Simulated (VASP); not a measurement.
Here is a VASP 6.6.1 calculation.

The input POSCAR:

```
CdS
1.0
    4.1448258639      0.0000000000      0.0000000000
   -2.0724129320      3.5895244924      0.0000000000
    0.0000000000      0.0000000000      6.8687670528
Cd S
2 2
Direct
    0.3333333333      0.6666666667      0.0022399771
    0.6666666667      0.3333333333      0.5022399771
    0.3333333333      0.6666666667      0.3747600229
    0.6666666667      0.3333333333      0.8747600229
```

File INCAR.step1:

```
ALGO = Normal
EDIFF = 1E-5
ENCUT = 550
GGA = PE
GGA_COMPAT = F
ISMEAR = 0
LASPH = T
LCHARG = F
LREAL = F
LWAVE = T
NBANDS = 26
NELM = 120
PREC = Accurate
SIGMA = 0.02
```

Contents of INCAR.step2:

```
ALGO = Normal
EDIFF = 1E-6
ENCUT = 550
GGA_COMPAT = F
ISIF = 2
ISMEAR = 0
ISTART = 1
LASPH = T
LCHARG = T
LELF = T
LMIXTAU = T
LREAL = F
LVHAR = T
LWAVE = F
METAGGA = R2SCAN
NBANDS = 26
NELM = 120
PREC = Accurate
SIGMA = 0.02
```

The input KPOINTS:

```
k-points
0
Gamma
  6 6 4
```

Potentials or basis: VASP PAW PBE potentials, release 64 (Cd, S).

Command:

```console
$ cat potpaw_PBE.64/Cd/POTCAR potpaw_PBE.64/S/POTCAR > POTCAR
$ cp INCAR.step1 INCAR
$ mpirun -np 1 vasp_std > vasp.out
$ cp INCAR.step2 INCAR
$ mpirun -np 1 vasp_std > vasp.out
```

**Question.** Predict the band gap on the k mesh.

**Answer.** 1.57 eV.

**Question.** What does it give for the pressure?

**Answer.** -0.1 GPa.

**Question.** Estimate the largest force.

**Answer.** 0.004 eV/Å.

Stress tensor (GPa, compression positive):
```
 0.26  0.00  0.00
 0.00  0.26  0.00
 0.00  0.00 -0.74
```

Caveat: the cell differs from its parent crystal (strained cell); the PAW data sets were made with another functional, which shifts forces and pressure a little.

The r2SCAN single point behind this (4 atoms in its input) took 5.9 min (wall time) on one MPI rank of Intel Xeon 8259CL. The host was shared, so the time is rough.
